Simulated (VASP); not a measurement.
# TiB4: relaxation of cell and atoms with PBE

The system is TiB4.

```
Ti B
1.0
     4.21009    0.00000    0.00000
     0.00000    4.21009    0.00000
     0.00000    0.00000    4.21009
Ti B
1 4
Direct
  0.00000 0.00000 0.00000
  0.50000 0.00000 0.00000
  0.00000 0.50000 0.00000
  0.00000 0.00000 0.50000
  0.50000 0.50000 0.50000
```

The cell was generated, and may not be a known phase.

* Program: VASP 6.6.1
* Task: relaxation of cell and atoms
* Functional: PBE
* Potentials or basis: VASP PAW PBE potentials, release 64 (Ti_sv, B)
* Cutoff: 500 eV
* k mesh: 10 × 10 × 10
* Occupations: gaussian, width 0.1 eV
* Spin: no spin polarisation
* Dipole correction: no
* Further INCAR settings: ALGO = Normal; EDIFF = 1e-07; IBRION = 2; EDIFFG = -0.01; NSW = 100; ISIF = 3

| Property | Result |
| --- | --- |
| Relaxed volume | 14.75 Å³/atom |
| Relaxed cell | a = 4.194 Å, b = 4.194 Å, c = 4.194 Å, α = 90.00°, β = 90.00°, γ = 90.00° |
| Space group after relaxing (to 0.1 Å) | Pm-3m (No. 221) |
| Energy gained by relaxing | 0.3 meV/atom |
| Ionic steps | 3 |
| Pressure after relaxing | 0.0 GPa |
| Band gap on the k mesh | zero (bands 12 and 13 overlap by 3.23 eV) |

The path:
| step | energy change (eV) | largest force (eV/Å) | pressure (GPa) | volume (Å³) |
| --- | --- | --- | --- | --- |
| 1 | 0.0000 | 0.0000 | -0.64 | 74.62 |
| 2 | -0.0016 | 0.0000 | -0.15 | 73.98 |
| 3 | -0.0017 | 0.0000 | 0.01 | 73.77 |

Final structure:
```xyz
5
Lattice="4.1940 0.0000 0.0000 0.0000 4.1940 0.0000 0.0000 0.0000 4.1940" Properties=species:S:1:pos:R:3 pbc="T T T"
Ti    0.0000    0.0000    0.0000
B     2.0970    0.0000    0.0000
B     0.0000    2.0970    0.0000
B     0.0000    0.0000    2.0970
B     2.0970    2.0970    2.0970
```

Levels at points of the mesh, in eV from the Fermi level:
| k point | band 8 | band 9 | band 10 | band 11 | band 12 | band 13 | band 14 | band 15 | band 16 |
| --- | --- | --- | --- | --- | --- | --- | --- | --- | --- |
| (0.00, 0.00, 0.00) | -2.33 | -1.36 | -1.36 | -1.36 | 2.22 | 2.22 | 2.22 | 3.18 | 3.18 |
| (0.50, 0.00, 0.00) | -1.94 | -1.27 | -0.76 | -0.76 | 0.33 | 0.33 | 1.98 | 2.29 | 2.66 |
| (0.50, 0.50, 0.00) | -5.04 | -1.58 | -1.02 | -0.15 | -0.03 | -0.03 | 1.25 | 1.25 | 1.82 |
| (0.50, 0.50, 0.50) | -4.05 | -3.10 | -3.10 | -3.10 | -2.52 | -0.99 | -0.99 | 3.26 | 3.26 |

It took 3.3 min on 1 thread of Intel(R) Xeon(R) Processor (Emerald Rapids), with other jobs on the host, peak memory 0.22 GiB.
